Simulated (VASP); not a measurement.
Write the native input for VASP 6.6.1 that does the following.

- Task: single point
- Functional: PBE
- Potentials or basis: VASP PAW PBE potentials, release 64 (Ta_pv, Al, N)
- Cutoff: 520 eV
- k mesh: 6 × 4 × 4
- Occupations: gaussian, width 0.1 eV
- Spin: no spin polarisation
- Dipole correction: no
- Further INCAR settings: ALGO = Normal; EDIFF = 1e-06; NBANDS = 38

The structure of Ta3AlN4 lies in POSCAR:

```
Ta3AlN4
1.0
    3.3573092400      0.0000000000      0.0000000000
    0.0000000000      4.7479522600      0.0000000000
    0.0000000000      0.0000000000      6.7146184800
Ta Al N
3 1 4
Direct
    0.0000000000      0.0000000000      0.0000000000
    0.5000000000      0.5000000000      0.2500000000
    0.5000000000      0.5000000000      0.7500000000
    0.0000000000      0.0000000000      0.5000000000
    0.0000000000      0.5000000000      0.0000000000
    0.5000000000      0.0000000000      0.2500000000
    0.0000000000      0.5000000000      0.5000000000
    0.5000000000      0.0000000000      0.7500000000
```

The input as run:

INCAR

```
SYSTEM = Ta3AlN4
  PREC = Accurate
  ENCUT = 520
  EDIFF = 1E-6
  ISMEAR = 0
  SIGMA = 0.1
  LREAL = .FALSE.
  LASPH = .TRUE.
  NELM = 80
  ALGO = Normal
  ISIF = 2
  LWAVE = .FALSE.
  LCHARG = .FALSE.
  GGA = PE
  NBANDS = 38
```

KPOINTS

```
Automatic mesh
0
G
  6 4 4
  0 0 0
```

Potentials or basis: VASP PAW PBE potentials, release 64 (Ta_pv, Al, N).

The run is started by

```sh
$ cat potpaw_PBE.64/Ta_pv/POTCAR potpaw_PBE.64/Al/POTCAR potpaw_PBE.64/N/POTCAR > POTCAR
$ mpirun -np 1 vasp_std > vasp.out
```

Results of the run:

| Quantity | Value |
| --- | --- |
| Pressure | -40.7 GPa |
| Largest force | 0.666 eV/Å |
| Band gap on the k mesh | zero (bands 28 and 29 overlap by 1.35 eV) |

Caveat: the stress differs along the axes, from -45 to -36 GPa; spin-orbit coupling is left out, which moves the levels of the heavy elements.

It took 74 s on 1 thread of Intel(R) Xeon(R) 6975P-C (Granite Rapids), with other jobs on the host, peak memory 0.28 GiB.
